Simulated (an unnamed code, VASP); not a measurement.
**Two plane-wave programs on Zn**

```
Zn
1.0
     2.59268    0.00000    0.00000
    -1.29634    2.24533    0.00000
     0.00000    0.00000    4.89507
Zn
2
Direct
  0.33333 0.66667 0.25000
  0.66667 0.33333 0.75000
```

Alike in both runs: functional PBEsol; k mesh 18 × 18 × 8; occupations gaussian, width 0.1 eV; no spin polarisation.

The unnamed code relaxed the structure, and its values are those at the end. VASP's run is a single point on that final structure, the one shown.

|  | VASP | unnamed code |
| --- | --- | --- |
| version | VASP 6.6.1 | unnamed code |
| potentials or method | VASP PAW PBE potentials, release 64 (Zn) | scalar-relativistic, plane waves, PAW |
| plane-wave cutoff (eV) | 520 | 420 |
| valence electrons in the cell | 24 | 24 |

|  | VASP | unnamed code | unnamed code less VASP |
| --- | --- | --- | --- |
| gap on the k mesh at the Fermi level (eV) | none | none | - |
| pressure (GPa) | 0.9 | 0.0 | -0.93 |

VASP's potentials were made for PBE, not for PBEsol. A gap of «none» marks a metal or a gap that the smearing closes.

Time and hardware:

- unnamed code: 32 s of wall time on 2 threads of an Arm Neoverse N1, started by `dft run input.yaml --threads 2 --pin off --max-ram 5120MiB --backend cpu --events-out ev --progress --plain --runs-dir out`.

Each time is that of a single run on a shared host, so it is rough. The unnamed code's time covers its whole relaxation, of 7 steps. The unnamed code was a development build. These times show the scale of the cost.
